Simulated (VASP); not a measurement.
A run of VASP 6.6.1:

INCAR

```
PREC = Accurate ; ENCUT = 520
EDIFF = 1E-6 ; ISMEAR = -1
SIGMA = 0.01 ; LREAL = False
LASPH = True ; NELM = 120
ALGO = Normal ; ISIF = 2
LWAVE = False ; LCHARG = False
GGA = PE ; NBANDS = 102
GGA_COMPAT = False
```

File KPOINTS:

```
regular mesh
0
Gamma
  1 1 1
```

Contents of POSCAR:

```
Hf8O15
1.0
    0.0000000000      5.0690718900      5.1011025500
    5.2936327600      0.0000000000      5.1011025500
    5.2936327600      5.0690718900      0.0000000000
Hf O
8 15
Direct
    0.2464476793      0.0098508341      0.0186065612
    0.7433749061      0.5068818643      0.5365021879
    0.2562890479      0.4812205322      1.0069779049
    0.7782583996      0.9801447911      0.4822843858
    0.2283960449      0.0219082741      0.5074197180
    0.7254556109      0.5323546247      0.0079121694
    0.2526955501      0.4950355458      0.4658448610
    0.7500119247      1.0073103233      0.9624047047
    0.0317547889      0.3193865541      0.0585996211
    0.5392937435      0.8311160711      0.5456449039
    0.9064440342      0.9549082729      0.1692915479
    0.1117598095      0.3849812333      0.3608965371
    0.6017722708      0.8949882678      0.8479424224
    0.3426581366      0.6503812996      0.1070888880
    0.8572656799      0.1450521426      0.5990918467
    0.1477913164      0.8397230397      0.4098728994
    0.4694502005      0.4008990929      0.7359574427
    0.4038367824      0.0891562471      0.1533314845
    0.8969434728      0.5881080285      0.6564813298
    0.2108236007      0.1635517390      0.7132593679
    0.7160943968      0.6515160230      0.2188868192
    0.0846680275      0.7880909410      0.8320741495
    0.5748120003      0.2932656274      0.3420000120
```

Potentials or basis: VASP PAW PBE potentials, release 64 (Hf_pv, O).

Command:

```bash
$ cat potpaw_PBE.64/Hf_pv/POTCAR potpaw_PBE.64/O/POTCAR > POTCAR
$ mpirun -np 1 vasp_gam > vasp.out
```

Hardware: 1 thread of AMD EPYC 9R45 96-Core Processor (Zen 5), with other jobs on the host.

How long does it take, and how much memory?

It took 36 s on 1 thread of AMD EPYC 9R45 96-Core Processor (Zen 5), on a shared host, peak memory 0.35 GiB. Counts: scf iterations 16, k points 1.
